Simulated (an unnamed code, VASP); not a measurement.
# Two plane-wave programs on Na3Al

INCAR

```
SYSTEM = Na3Al
ALGO = Normal
EDIFF = 1E-6
ENCUT = 520
GGA = PS
ISIF = 2
ISMEAR = -1
LASPH = .TRUE.
LCHARG = .FALSE.
LREAL = .FALSE.
LWAVE = .FALSE.
NBANDS = 20
NELM = 80
PREC = Accurate
SIGMA = 0.1
```

Contents of KPOINTS:

```
k-points
0
G
  5 5 5
  0 0 0
```

File POSCAR:

```
Na3Al
1.0
    0.0000000000      3.8330000000      3.8330000000
    3.8330000000      0.0000000000      3.8330000000
    3.8330000000      3.8330000000      0.0000000000
Na Al
3 1
Direct
    0.2500000000      0.2500000000      0.2500000000
    0.7565223063      0.7565223063      0.7434776937
    0.5000000000      0.5000000000      0.5000000000
    0.0000000000      0.0000000000      0.0000000000
```

Input for the unnamed code:

```yaml
crystal:
  lattice:
    - [0.0, 3.833, 3.833]
    - [3.833, 0.0, 3.833]
    - [3.833, 3.833, 0.0]
  atoms:
    - { symbol: Na, position: [0.25, 0.25, 0.25] }
    - { symbol: Na, position: [0.7565223062875033, 0.7565223062875033, 0.7434776937124967] }
    - { symbol: Na, position: [0.5, 0.5, 0.5] }
    - { symbol: Al, position: [0.0, 0.0, 0.0] }
basis:
  ecutwfc: 550.0
kpoints:
  mp_grid:
    grid: [5, 5, 5]
hamiltonian:
  xc: pbesol
scf:
  occupations:
    method: fermi_dirac
    width: 0.1
output:
  forces: true
```

Alike in both runs: task single point; functional PBEsol; k mesh 5 × 5 × 5; occupations fermi-dirac, width 0.1 eV; no spin polarisation.

|  | VASP | unnamed code |
| --- | --- | --- |
| version | VASP 6.6.1 | unnamed code |
| potentials or method | VASP PAW PBE potentials, release 64 (Na_pv, Al), cutoff 520 eV | plane waves, PAW |
| valence electrons in the cell | 24 | 30 |

```csv
,VASP,unnamed code,unnamed code less VASP
rms of the force components (eV/Å),0.024,0.024,-0.0001
```

VASP's potentials were made for PBE, not for PBEsol. Atom by atom the forces differ by 0.000 eV/Å (rms over components). VASP's potentials hold 24 valence electrons a cell and the unnamed code's 30, so a difference there can come from the potentials and not from the codes.
